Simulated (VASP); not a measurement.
Wanted: the native input for a VASP 6.6.1 run.

```
Task                   : single point
Functional             : PBEsol
Potentials or basis    : VASP PAW PBE potentials, release 64 (O_h)
Cutoff                 : 910 eV
k mesh                 : 1 × 1 × 1
Occupations            : gaussian, width 0.01 eV
Spin                   : collinear spin, ferromagnetic start
Starting moments       : [0.61, 0.61] μB
Dipole correction      : no
Second run             : hard_potentials
Further INCAR settings : ALGO = Normal; EDIFF = 1e-06; NBANDS = 17; NELMDL = -8
```

The structure of O2 lies in POSCAR:

```
O
1.0
   10.0000000000      0.0000000000      0.0000000000
    0.0000000000     10.5000000000      0.0000000000
    0.0000000000      0.0000000000     11.0000000000
O
2
Direct
    0.5000000000      0.5000000000      0.4449587598
    0.5000000000      0.5000000000      0.5550412402
```

One way to write it, as run:

INCAR

```
ALGO = Normal
EDIFF = 1E-6
ENCUT = 910
GGA = PS
GGA_COMPAT = F
ISIF = 2
ISMEAR = 0
ISPIN = 2
LASPH = T
LCHARG = F
LORBIT = 11
LREAL = F
LWAVE = F
MAGMOM = 0.61 0.61
NBANDS = 17
NELM = 200
NELMDL = -8
PREC = Accurate
SIGMA = 0.01
```

KPOINTS

```
k-points
0
Gamma
  1 1 1
```

Potentials or basis: VASP PAW PBE potentials, release 64 (O_h).

Command:

```sh
$ cat potpaw_PBE.64/O_h/POTCAR > POTCAR
$ mpirun -np 1 vasp_gam > vasp.out
```

It gave:

```yaml
Largest_force: 0.140 eV/Å
Gap_between_the_frontier_levels: 2.27 eV
Net_moment: 2.00 μB per cell
Site_moments: O +0.62 μB
Valence_electrons_inside_the_program's_atomic_spheres: O 3.30
```

Caveat: the PAW data sets were made with another functional, which shifts forces and pressure a little.

Wall time 4.9 min on 1 thread of Intel(R) Xeon(R) Platinum 8488C (Sapphire Rapids), with other jobs on the host, peak memory 2.4 GiB.
